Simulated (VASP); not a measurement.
Runs of VASP 6.6.1 on LaTe. The structure is that of space group Fm-3m (No. 225), or close to it. The cells are those of the table. 

| cell | gap on the mesh (eV) | pressure (GPa) |
| --- | --- | --- |
| a = 4.526 Å, angles 60.0°, 2 atoms | none | -1.6 |
| a = 4.601 Å, angles 60.0°, 2 atoms | none | -4.1 |
| a = 4.480 Å, angles 60.0°, 2 atoms | none | (a) |
| a = 4.571 Å, angles 60.0°, 2 atoms | none | -3.2 |
| a = 4.541 Å, angles 60.0°, 2 atoms | none | (b) |

Alike in all rows: task electric field gradients; level LDA; potentials or basis VASP PAW LDA potentials, release 64 (La, Te); no spin polarisation; k mesh 10 × 10 × 10; cutoff (eV) 520; smearing fermi-dirac 0.08 eV.

Problem. Fill in the values left out.

Solution. (a) 0.4; (b) -2.1.

Caveats: spin-orbit coupling is left out, which moves the levels of the heavy elements; an odd number of electrons without spin polarisation forces a metal; a magnetic or distorted state may lie lower; the cell stands under tension (at least some runs).

A k mesh can miss the band edges, and the runs leave out spin-orbit coupling on La, Te.

A gap of «none» marks levels without a gap at the run's occupations.

Time and hardware: 5 timed runs behind this (inputs of 2 atoms) took 41 s to 2.1 min of wall time each (median 52 s), on one MPI rank of Intel Xeon 8481C. Launch command: `mpirun -np 1 vasp_std > vasp.out`. The hosts were shared with other jobs.
